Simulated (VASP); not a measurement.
# Si6W in VASP: notebook

Runs on Si6W. Level: PBEsol. Tasks: single point.

Everything below comes from runs of VASP 6.6.1. Logs are shortened: lines on timing, memory, paths and dates and some standing lists are left out, and cuts for length are marked.

## Step 1: The cell of the first run

The cell holds a slab with vacuum, 7 atoms: a = 3.825 Å, b = 3.825 Å, c = 26.121 Å, α = 90.00°, β = 90.00°, γ = 120.00°.

## Step 2: Single point, PBEsol, collinear spin

INCAR

```
SYSTEM = Si6W
ALGO = Normal
DIPOL = 0.5 0.5 0.483
EDIFF = 1E-6
ENCUT = 520
GGA = PS
IDIPOL = 3
ISIF = 2
ISMEAR = 0
ISPIN = 2
LASPH = .True.
LCHARG = .False.
LDIPOL = .True.
LMAXMIX = 4
LORBIT = 11
LREAL = .False.
LWAVE = .False.
MAGMOM = 0 0 0 0 0 0 4
NBANDS = 32
NELM = 150
PREC = Accurate
SIGMA = 0.05
```

KPOINTS

```
k-points
0
Gamma
  9 9 1
  0 0 0
```

POSCAR

```
Si6W
1.0
    3.8248883545      0.0000000000      0.0000000000
   -1.9124441773      3.3124504817      0.0000000000
    0.0000000000      0.0000000000     26.1211317213
Si W
6 1
Direct
    0.6666666667      0.3333333333      0.3254070340
    0.3333333333      0.6666666667      0.3559122531
    0.3333333333      0.6666666667      0.4464642100
    0.6666666667      0.3333333333      0.4756407863
    0.6666666667      0.3333333333      0.5672640819
    0.3333333333      0.6666666667      0.5929366410
    1.0000000000      1.0000000000      0.6186795259
```

Potentials or basis: VASP PAW PBE potentials, release 64 (Si, W_sv).

Started as:

```sh
$ cat potpaw_PBE.64/Si/POTCAR potpaw_PBE.64/W_sv/POTCAR > POTCAR
$ mpirun -np 1 vasp_std > vasp.out
```

OUTCAR:

```text
SYSTEM = Si6W
   EDIFF = 1E-6
   ENCUT = 520
   GGA = PS
   ISIF = 2
   ISMEAR = 0
   ISPIN = 2
   LASPH = .True.
   LORBIT = 11
   LREAL = .False.
   NELM = 150
   PREC = Accurate

 ion  position               nearest neighbor table
   1  0.667  0.333  0.325-   2 2.35   2 2.35   2 2.35
   2  0.333  0.667  0.356-   1 2.35   1 2.35   1 2.35   3 2.37
   3  0.333  0.667  0.446-   4 2.34   4 2.34   4 2.34   2 2.37
   4  0.667  0.333  0.476-   3 2.34   3 2.34   3 2.34   5 2.39
   5  0.667  0.333  0.567-   6 2.31   6 2.31   6 2.31   4 2.39   7 2.58   7 2.58   7 2.58
   6  0.333  0.667  0.593-   5 2.31   5 2.31   5 2.31   7 2.31   7 2.31   7 2.31
   7  0.000  0.000  0.619-   6 2.31   6 2.31   6 2.31   5 2.58   5 2.58   5 2.58

  LATTYP: Found a hexagonal cell.
 ALAT       =     3.8248883545
 C/A-ratio  =     6.8292533795

  Lattice vectors:

 A1 = (   3.8248883545,   0.0000000000,   0.0000000000)
 A2 = (  -1.9124441773,   3.3124504817,   0.0000000000)
 A3 = (   0.0000000000,   0.0000000000,  26.1211317213)

Analysis of symmetry for initial positions (statically):
=====================================================================
 Subroutine PRICEL returns:
 Original cell was already a primitive cell.

 Routine SETGRP: Setting up the symmetry group for a
 hexagonal supercell.

 Subroutine GETGRP returns: Found  6 space group operations
 (whereof  6 operations were pure point group operations)
 out of a pool of 24 trial point group operations.

The static configuration has the point symmetry C_3v.

Analysis of symmetry for dynamics (positions and initial velocities):
=====================================================================
 Subroutine PRICEL returns:
 Original cell was already a primitive cell.

 Routine SETGRP: Setting up the symmetry group for a
 hexagonal supercell.

 Subroutine GETGRP returns: Found  6 space group operations
 (whereof  6 operations were pure point group operations)
 out of a pool of 24 trial point group operations.

The dynamic configuration has the point symmetry C_3v.

Analysis of structural, dynamic, and magnetic symmetry:
=====================================================================
 Subroutine PRICEL returns:
 Original cell was already a primitive cell.

 Routine SETGRP: Setting up the symmetry group for a
 hexagonal supercell.

 Subroutine GETGRP returns: Found  6 space group operations
 (whereof  6 operations were pure point group operations)
 out of a pool of 24 trial point group operations.

The overall configuration has the point symmetry C_3v.

 Subroutine INISYM returns: Found  6 space group operations
 (whereof  6 operations are pure point group operations),
 and found     1 'primitive' translations

----------------------------------------------------------------------------------------

                                     Primitive cell

  volume of cell :     330.9483

  direct lattice vectors                    reciprocal lattice vectors
     3.824888355  0.000000000  0.000000000     0.261445540  0.150945653  0.000000000
    -1.912444177  3.312450482  0.000000000     0.000000000  0.301891305  0.000000000
     0.000000000  0.000000000 26.121131721     0.000000000  0.000000000  0.038283180

  length of vectors
     3.824888355  3.824888355 26.121131721     0.301891305  0.301891305  0.038283180

  position of ions in fractional coordinates (direct lattice)
     0.666666667  0.333333333  0.325407034
     0.333333333  0.666666667  0.355912253
     0.333333333  0.666666667  0.446464210
     0.666666667  0.333333333  0.475640786
     0.666666667  0.333333333  0.567264082
     0.333333333  0.666666667  0.592936641
     0.000000000  0.000000000  0.618679526

  ion indices of the primitive-cell ions
   primitive index   ion index
                 1           1
                 2           2
                 3           3
                 4           4
                 5           5
                 6           6
                 7           7

----------------------------------------------------------------------------------------

 KPOINTS: k-points

Automatic generation of k-mesh.
 Grid dimensions read from file:
 generate k-points for:    9    9    1

 Generating k-lattice:

  Cartesian coordinates                     Fractional coordinates (reciprocal lattice)
     0.029049504  0.016771739  0.000000000     0.111111111  0.000000000  0.000000000
     0.000000000  0.033543478  0.000000000     0.000000000  0.111111111  0.000000000
     0.000000000  0.000000000  0.038283180     0.000000000  0.000000000  1.000000000

  Length of vectors
     0.033543478  0.033543478  0.038283180

  Shift w.r.t. Gamma in fractional coordinates (k-lattice)
     0.000000000  0.000000000  0.000000000

 Subroutine IBZKPT returns following result:
 ===========================================

 Found     12 irreducible k-points:

 Following reciprocal coordinates:
            Coordinates               Weight
  0.000000  0.000000  0.000000      1.000000
  0.111111 -0.000000  0.000000      6.000000
  0.222222  0.000000  0.000000      6.000000
  0.333333  0.000000  0.000000      6.000000
  0.444444  0.000000  0.000000      6.000000
  0.111111  0.111111  0.000000      6.000000
  0.222222  0.111111  0.000000     12.000000
  0.333333  0.111111  0.000000     12.000000
  0.444444  0.111111  0.000000      6.000000
  0.222222  0.222222  0.000000      6.000000
  0.333333  0.222222  0.000000     12.000000
  0.333333  0.333333  0.000000      2.000000
   k-points           NKPTS =     12   k-points in BZ     NKDIM =     12   number of bands    NBANDS=     32
   number of dos      NEDOS =    301   number of ions     NIONS =      7
   total plane-waves  NPLWV = 153664
   dimension x,y,z NGX =    28 NGY =   28 NGZ =  196
   dimension x,y,z NGXF=    56 NGYF=   56 NGZF=  392
   ions per type =               6   1
   NGX,Y,Z   is equivalent  to a cutoff of  12.17, 12.17, 12.47 a.u.
   NGXF,Y,Z  is equivalent  to a cutoff of  24.34, 24.34, 24.95 a.u.
 SYSTEM =  Si6W
   PREC   = accura    normal or accurate (medium, high low for compatibility)
   ISTART =      0    job   : 0-new  1-cont  2-samecut
   ICHARG =      2    charge: 1-file 2-atom 10-const
   ISPIN  =      2    spin polarized calculation?
   LNONCOLLINEAR =      F non collinear calculations
   LSORBIT =      F    spin-orbit coupling
   LASPH  =      T    aspherical Exc in radial PAW
   ENCUT  =  520.0 eV  38.22 Ry    6.18 a.u.   7.11  7.11 48.57*2*pi/ulx,y,z
   NELM   =    150;   NELMIN=  2; NELMDL= -5     # of ELM steps
   EDIFF  = 0.1E-05   stopping-criterion for ELM
   LREAL  =      F    real-space projection
   EDIFFG = 0.1E-04   stopping-criterion for IOM
   NSW    =      0    number of steps for IOM
   IBRION =     -1    ionic relax: 0-MD 1-quasi-New 2-CG
   NFREE  =      0    steps in history (QN), initial steepest desc. (CG)
   ISIF   =      2    stress and relaxation
   ISYM   =      2    0-nonsym 1-usesym 2-fastsym
   POTIM  = 0.5000    time-step for ionic-motion
   TEBEG  =    0.0;   TEEND  =   0.0 temperature during run
   PSTRESS=    0.0 pullay stress
   NELECT =      38.0000    total number of electrons
   NUPDOWN=      -1.0000    fix difference up-down
   EMIN   =  10.00;   EMAX   =-10.00  energy-range for DOS
   EFERMI =   0.00;   METHOD = LEGACY
   ISMEAR =     0;   SIGMA  =   0.05  broadening in eV -4-tet -1-fermi 0-gaus
   EFERMI_NEDOS =   21; number of points for ismear=-14 and -15
   IALGO  =     38    algorithm
   IMIX   =      4    mixing-type and parameters
     AMIX     =   0.40;   BMIX     =  1.00
     AMIX_MAG =   1.60;   BMIX_MAG =  1.00
  volume/ion in A,a.u.               =      47.28       319.05
  Fermi-wavevector in a.u.,A,eV,Ry     =   0.795700  1.503655  8.614370  0.633138
  Thomas-Fermi vector in A             =   1.902079
   LORBIT       =     11    0 simple, 1 ext, 2 COOP (PROOUT), +10 PAW based schemes
   GGA     = PS    functional components
   LHFCALC =     F    Hartree Fock is set to
   AEXX    =    0.0000 exact exchange contribution
   IVDW    =     0    specifies the selected vdW correction
   LEPSILON=     F    determine dielectric tensor
   LRPA    =     F    only Hartree local field effects (RPA)
 spin polarized calculation
 Gauss-broadening in eV      SIGMA  =   0.05
  energy-cutoff  :      520.00
  volume of cell :      330.95
 maximum number of plane-waves:      8961
   NGX = 15   NGY = 15   NGZ = 97

 dipolmoment           0.000000      0.000000      0.737303 electrons x Angstroem

 number of electron      38.0000001 magnetization       1.6431205

 dipolmoment           0.000000      0.000000     -0.022100 electrons x Angstroem

 Free energy of the ion-electron system (eV)
  ---------------------------------------------------
  ext. energy  EPLUGINS =         0.00000000
  ---------------------------------------------------
  free energy    TOTEN  =       -43.18643622 eV

  energy without entropy =      -43.17872794  energy(sigma->0) =      -43.18258208

 E-fermi :   0.0081     XC(G=0):  -4.5677

 val. band max:       -0.0036692950   @ k =   0.3333   0.2222   0.0000
 cond. band min:       0.0115561811   @ k =   0.0000   0.0000   0.0000
 fundamental gap:      0.0152254761
 Fermi energy:         0.0081029330

 spin component 1

 k-point     1 :       0.0000    0.0000    0.0000
  band No.  band energies     occupation
      1     -73.4909      1.00000
      2     -37.9971      1.00000
      3     -37.8518      1.00000
      4     -37.8518      1.00000
      5     -12.7854      1.00000
      6     -11.6067      1.00000
[... 23 lines left out ...]
     30       3.8103      0.00000
     31       4.1753      0.00000
[... 342 lines left out ...]
  band No.  band energies     occupation
      1     -73.4896      1.00000
      2     -37.9889      1.00000
      3     -37.8951      1.00000
      4     -37.8902      1.00000
      5      -9.6207      1.00000
      6      -9.2609      1.00000
[... 23 lines left out ...]
     30       5.9442      0.00000
     31       6.0173      0.00000
 Fermi energy:         0.0081029330

 spin component 2

 k-point     1 :       0.0000    0.0000    0.0000
  band No.  band energies     occupation
      1     -73.2802      1.00000
      2     -37.6295      1.00000
      3     -37.6295      1.00000
      4     -37.5895      1.00000
      5     -12.7304      1.00000
      6     -11.4748      1.00000
[... 23 lines left out ...]
     30       4.2042      0.00000
     31       4.4803      0.00000
[... 342 lines left out ...]
  band No.  band energies     occupation
      1     -73.2788      1.00000
      2     -37.6730      1.00000
      3     -37.6681      1.00000
      4     -37.5811      1.00000
      5      -9.5788      1.00000
      6      -9.2099      1.00000
[... 23 lines left out ...]
     30       6.0867      0.00000
     31       6.1945      0.00000
 [bands above 31 left out]

------------------------ aborting loop because EDIFF is reached ----------------------------------------

 vacuum level on the upper side and lower side of the slab       (xc-potential included)        -0.325         0.006

  FORCE on cell =-STRESS in cart. coord.  units (eV):
  Direction    XX          YY          ZZ          XY          YZ          ZX
  --------------------------------------------------------------------------------------
  -------------------------------------------------------------------------------------
  Total        7.5582120      7.5582120     -0.0799377     -0.0000000      0.0000000      0.0000000
  in kB       36.5905977     36.5905977     -0.3869922     -0.0000000      0.0000000      0.0000000
  external PRESSURE =      24.2647344 kB  Pullay stress =       0.0000000 kB

 VOLUME and BASIS-vectors are now :
 -----------------------------------------------------------------------------
  energy-cutoff  :      520.00
  volume of cell :      330.95
      direct lattice vectors                 reciprocal lattice vectors
     3.824888355  0.000000000  0.000000000     0.261445540  0.150945653  0.000000000
    -1.912444177  3.312450482  0.000000000     0.000000000  0.301891305  0.000000000
     0.000000000  0.000000000 26.121131721     0.000000000  0.000000000  0.038283180

 POSITION                                       TOTAL-FORCE (eV/Angst)
 -----------------------------------------------------------------------------------
      1.91244      1.10415      8.50000         0.000000     -0.000000      0.438332
     -0.00000      2.20830      9.29683        -0.000000      0.000000     -0.691205
     -0.00000      2.20830     11.66215         0.000000      0.000000      0.117201
      1.91244      1.10415     12.42428        -0.000000      0.000000      0.495640
      1.91244      1.10415     14.81758        -0.000000      0.000000     -0.989602
     -0.00000      2.20830     15.48818        -0.000000      0.000000      0.592038
      0.00000      0.00000     16.16061         0.000000     -0.000000      0.037595
 -----------------------------------------------------------------------------------
    total drift:                               -0.000000      0.000000     -0.000101

  FREE ENERGIE OF THE ION-ELECTRON SYSTEM (eV)
  ---------------------------------------------------
  free  energy   TOTEN  =       -43.1864362179 eV

  energy  without entropy=      -43.1787279384  energy(sigma->0) =      -43.18258208

 vacuum level on the upper side and lower side of the slab         4.235         4.570

 total charge

# of ion       s       p       d       tot
------------------------------------------
    1        0.793   0.854   0.000   1.647
    2        0.757   0.923   0.000   1.680
    3        0.760   0.933   0.000   1.693
    4        0.757   0.936   0.000   1.692
    5        0.722   0.952   0.000   1.674
    6        0.764   1.069   0.000   1.833
    7        2.366   6.195   3.799  12.359
--------------------------------------------------
tot          6.918  11.861   3.799  22.579

 magnetization (x)

# of ion       s       p       d       tot
------------------------------------------
    1        0.037   0.173   0.000   0.210
    2        0.004   0.014   0.000   0.018
    3        0.009   0.037   0.000   0.046
    4        0.002   0.008   0.000   0.010
    5        0.006   0.004   0.000   0.009
    6        0.000   0.006   0.000   0.006
    7        0.015   0.018   0.458   0.491
--------------------------------------------------
tot          0.072   0.260   0.458   0.791
```

It took 9.5 min on 1 thread of Intel Xeon Platinum 8488C (Sapphire Rapids), shared host; peak memory 0.61 GiB.

What came out:

```yaml
Free_energy: -43.1864 eV
Largest_force: 0.990 eV/Å
Net_moment: 1.64 μB per cell
Site_moments: Si +0.21, +0.02, +0.05, +0.01 (each value once); W +0.49 μB
Valence_electrons_inside_the_program's_atomic_spheres: Si 1.65, 1.68, 1.69, 1.67, 1.83 (each value once); W 12.36
```

Forces on the atoms (eV/Å):
```
Si   0.000  0.000  0.438
Si   0.000  0.000 -0.691
Si   0.000  0.000  0.117
Si   0.000  0.000  0.496
Si   0.000  0.000 -0.990
Si   0.000  0.000  0.592
W    0.000  0.000  0.038
```

Caveat: a moment this small can come from the mesh or the smearing; the PAW data sets were made with another functional, which shifts forces and pressure a little; spin-orbit coupling is left out, which moves the levels of the heavy elements.

[end of part 1 of 2]
